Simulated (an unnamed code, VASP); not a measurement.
**Tl in VASP and in the unnamed code**

```
CELL_PARAMETERS angstrom
3.36960 0.00000 0.00000
-1.68480 2.91816 0.00000
0.00000 0.00000 5.80125
ATOMIC_POSITIONS crystal
Tl 0.33333 0.66667 0.25000
Tl 0.66667 0.33333 0.75000
```

Change from the starting cell: strain -0.025 along x and y, +0.050 along z, atoms carried along.

Alike in both runs: task single point; functional PBE; k mesh 18 × 18 × 10; occupations gaussian, width 0.15 eV; no spin polarisation.

```csv
,VASP,unnamed code
version,VASP 6.6.1,unnamed code
potentials or method,"VASP PAW PBE potentials, release 64 (Tl_d)","scalar-relativistic, plane waves, PAW"
plane-wave cutoff (eV),520,420
valence electrons in the cell,26,26
```

The unnamed code gave:

| Property | Result |
| --- | --- |
| gap on the k mesh at the Fermi level (eV) | none |
| pressure (GPa) | 3.3 |
| traceless stress, the component that is largest in VASP (GPa) | -1.44 |

Q: What did VASP give for the same quantities?

A: gap on the k mesh at the Fermi level (eV): none; pressure (GPa): 3.2; traceless stress, the component that is largest in VASP (GPa): -1.44.

A gap of «none» marks a metal or a gap that the smearing closes. The functional is the same, so the differences come from potentials, cutoffs and numerics.

Spin-orbit coupling is off throughout.

How long it took:

- unnamed code: 21 s of wall time on 1 thread of an Intel Xeon Platinum 8259CL (Skylake/Cascade Lake), started by `dft run input.yaml --threads 1 --pin off --max-ram 2560MiB --backend cpu --events-out ev --progress --plain --runs-dir out`.

Each run was timed once on a host shared with other jobs, which can slow it. A time includes anything else that the run computed. The unnamed code was a development build.
